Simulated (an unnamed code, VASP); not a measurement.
# AlRu: VASP beside the unnamed code

The input INCAR:

```
PREC = Accurate ; ENCUT = 560
EDIFF = 1E-7 ; ISMEAR = 0
SIGMA = 0.1 ; LREAL = False
LASPH = True ; NELM = 120
ALGO = Normal ; ISIF = 3
LWAVE = False ; LCHARG = False
GGA = PE ; IBRION = 2
NSW = 90 ; EDIFFG = -0.04
GGA_COMPAT = False ; NELMIN = 4
```

File KPOINTS:

```
regular mesh
0
Gamma
  6 6 4
```

File POSCAR:

```
AlRu
1.0
    2.5613531101     -1.8717012521      0.0000000000
    2.5613531101      1.8717012521      0.0000000000
   -0.9297038598      0.0000000000      5.5319474154
Al Ru
2 2
Direct
    0.0000000000      0.5000000000      0.0000000000
    0.5000000000      0.0000000000      0.5000000000
    0.5816000000      0.4184000000      0.2500000000
    0.4184000000      0.5816000000      0.7500000000
```

Input for the unnamed code:

```yaml
crystal:
  lattice:
    - [2.5613531101, -1.8717012521, 0.0]
    - [2.5613531101, 1.8717012521, 0.0]
    - [-0.9297038598, 0.0, 5.5319474154]
  atoms:
    - { symbol: Al, position: [0.0, 0.5, 0.0] }
    - { symbol: Al, position: [0.5, 0.0, 0.5] }
    - { symbol: Ru, position: [0.5816, 0.4184, 0.25] }
    - { symbol: Ru, position: [0.4184, 0.5816, 0.75] }
basis:
  ecutwfc: 420
kpoints:
  mp_grid: { grid: [6, 6, 4] }
hamiltonian:
  xc: pbe
scf:
  occupations: { method: gaussian, width: 0.1 }
  lower_state_search: "off"
output:
  forces: true
  stress: true
  eigenvalues: true
relax:
  adjacent_minimum: "off"
  f_tol: 0.04
  max_steps: 70
  cell: { stress_tol: 0.4 }
```

Alike in both runs: task relaxation of cell and atoms; functional PBE; k mesh 6 × 6 × 4; occupations gaussian, width 0.1 eV; no spin polarisation.

|  | VASP | unnamed code |
| --- | --- | --- |
| version | VASP 6.6.1 | unnamed code |
| potentials or method | VASP PAW PBE potentials, release 64 (Al, Ru_sv) | scalar-relativistic, plane waves, PAW |
| plane-wave cutoff (eV) | 560 | 420 |
| valence electrons in the cell | 38 | 38 |

```tsv
	VASP	unnamed code	unnamed code less VASP
gap on the k mesh at the Fermi level, each at its own relaxed structure (eV)	none	none	-
relaxed volume (Å³/atom)	14.08	13.56	-0.524
relaxed length of the cell vector where the two differ most in proportion (Å)	8.066	7.331	-0.7343
```

A gap of «none» marks a metal or a gap that the smearing closes. One of these differences is far larger than is usual between the two programs; its cause wasn't traced.

Cost of the runs:

- unnamed code: 31 s of wall time on 1 thread of an Intel Xeon 6975P-C (Granite Rapids), started by `dft run input.yaml --threads 1 --pin off --max-ram 2560MiB --backend cpu --events-out ev --progress --plain --runs-dir out`.

Each time is that of a single run on a shared host, so it is rough. The unnamed code's time covers its whole relaxation, of 19 steps. The unnamed code was a development build. These times show the scale of the cost.
